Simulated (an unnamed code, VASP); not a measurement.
**Two plane-wave programs on Be**

```
Be
1.0
     5.06939    0.00000    0.00000
    -2.53469    4.39022    0.00000
     0.00000    0.00000    2.95002
Be
8
Direct
  0.91880 0.60860 0.24600
  0.68980 0.08120 0.24600
  0.39140 0.31020 0.24600
  0.08120 0.39140 0.75400
  0.31020 0.91880 0.75400
  0.60860 0.68980 0.75400
  0.33333 0.66667 0.24770
  0.66667 0.33333 0.75230
```

Alike in both runs: task relaxation of cell and atoms; functional PBE; k mesh 6 × 6 × 6; occupations gaussian, width 0.1 eV; no spin polarisation.

|  | VASP | unnamed code |
| --- | --- | --- |
| version | VASP 6.6.1 | unnamed code |
| potentials or method | VASP PAW PBE potentials, release 64 (Be) | scalar-relativistic, plane waves, PAW |
| plane-wave cutoff (eV) | 600 | 420 |
| valence electrons in the cell | 16 | 16 |

|  | VASP | unnamed code | unnamed code less VASP |
| --- | --- | --- | --- |
| gap on the k mesh at the Fermi level, each at its own relaxed structure (eV) | none | none | - |
| relaxed volume (Å³/atom) | 7.91 | 7.90 | -0.005 |
| relaxed length of the cell vector where the two differ most in proportion (Å) | 3.564 | 3.559 | -0.0045 |

A gap of «none» marks a metal or a gap that the smearing closes.

Time and hardware:

- unnamed code: 51 s of wall time on 1 thread of an Intel Xeon at 2.5 GHz (Skylake/Cascade Lake), started by `dft run input.yaml --threads 1 --pin off --max-ram 2560MiB --backend cpu --events-out ev --progress --plain --runs-dir out`.

Each run was timed once on a shared host, so it is rough. The unnamed code's time covers its whole relaxation, of 8 steps. The unnamed code was a development build.
